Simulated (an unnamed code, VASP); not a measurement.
# Two plane-wave programs on TiSi2

```
Ti Si
1.0
    -1.47287    1.71213    4.21208
     1.47287   -1.71213    4.21208
     1.47287    1.71213   -4.21208
Ti Si
1 2
Cartesian
  0.0000 0.0000 0.0000
  0.0000 0.0000 5.6448
  0.0000 0.0000 2.7793
```

Alike in both runs: task relaxation of cell and atoms; functional RPBE; k mesh 12 × 12 × 12; occupations fermi-dirac, width 0.05 eV; no spin polarisation.

```csv
,VASP,unnamed code
version,VASP 6.6.1,unnamed code
potentials or method,"VASP PAW PBE potentials, release 64 (Ti_sv, Si)",unnamed-code PAW
plane-wave cutoff (eV),600,420
valence electrons in the cell,20,20
```

VASP gave:

```
gap on the k mesh at the Fermi level, each at its own relaxed structure (eV)  : none
relaxed volume (Å³/atom)                                                      : 14.41
relaxed length of the cell vector where the two differ most in proportion (Å) : 4.798
```

Task: Estimate the unnamed code's values.

Result: gap on the k mesh at the Fermi level, each at its own relaxed structure (eV): none; relaxed volume (Å³/atom): 14.45; relaxed length of the cell vector where the two differ most in proportion (Å): 4.802.

VASP's potentials were made for PBE, not for RPBE. A gap of «none» marks a metal or a gap that the smearing closes.

Noted on the unnamed code's run: the plane-wave basis is chosen anew once the cell has moved, so the energies of steps on either side of that aren't comparable.

Run times:

|  | VASP | unnamed code |
| --- | --- | --- |
| wall time | not given | 32 s |
| run on | 1 core | 2 threads |
| processor | Intel Xeon 8259CL | Intel Xeon Platinum 8259CL (Skylake/Cascade Lake) |
| launch command | `mpirun -np 1 vasp_std > vasp.out` | `dft run input.yaml --threads 2 --pin off --max-ram 5632MiB --backend cpu --events-out ev --progress --plain --runs-dir out` |

Each time is that of a single run on a shared host, so it is rough. The unnamed code's time covers its whole relaxation, of 5 steps. The unnamed code was a development build.
